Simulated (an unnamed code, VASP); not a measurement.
**Two plane-wave programs on La2GaCo2**

```
Co La Ga
1.0
     4.90694    2.86848    0.00000
     4.90694   -2.86848    0.00000
     1.90485    0.00000   -7.70294
Co La Ga
4 4 2
Direct
  0.28106 0.99858 0.99405
  0.00142 0.71894 0.50595
  0.71894 0.00142 0.00595
  0.99858 0.28106 0.49405
  0.50019 0.20831 0.64571
  0.79169 0.49981 0.85429
  0.49981 0.79169 0.35429
  0.20831 0.50019 0.14571
  0.12520 0.87480 0.75000
  0.87480 0.12520 0.25000
```

Alike in both runs: task single point; functional PBE; k mesh 4 × 4 × 3; occupations tetrahedron; no spin polarisation.

|  | VASP | unnamed code |
| --- | --- | --- |
| version | VASP 6.6.1 | unnamed code |
| potentials or method | VASP PAW PBE potentials, release 64 (Co, La, Ga_d) | PAW plane waves |
| plane-wave cutoff (eV) | 600 | 420 |
| valence electrons in the cell | 106 | 138 |

|  | VASP | unnamed code | unnamed code less VASP |
| --- | --- | --- | --- |
| gap on the k mesh at the Fermi level (eV) | none | none | - |
| pressure (GPa) | -4.7 | -4.6 | +0.07 |
| traceless stress, the component that is largest in VASP (GPa) | -0.11 | -0.08 | +0.038 |
| rms of the force components (eV/Å) | 0.076 | 0.078 | +0.0017 |

Atom by atom the forces differ by 0.003 eV/Å (rms over components). A gap of «none» marks a metal or a gap that the smearing closes. The functional is the same, so the differences come from potentials, cutoffs and numerics. VASP's potentials hold 106 valence electrons a cell and the unnamed code's 138, so a difference there can come from the potentials and not from the codes. The unnamed code's warnings: band table not solved further, tetrahedron derivatives may miss energy slope.

Neither program's run includes spin-orbit coupling.
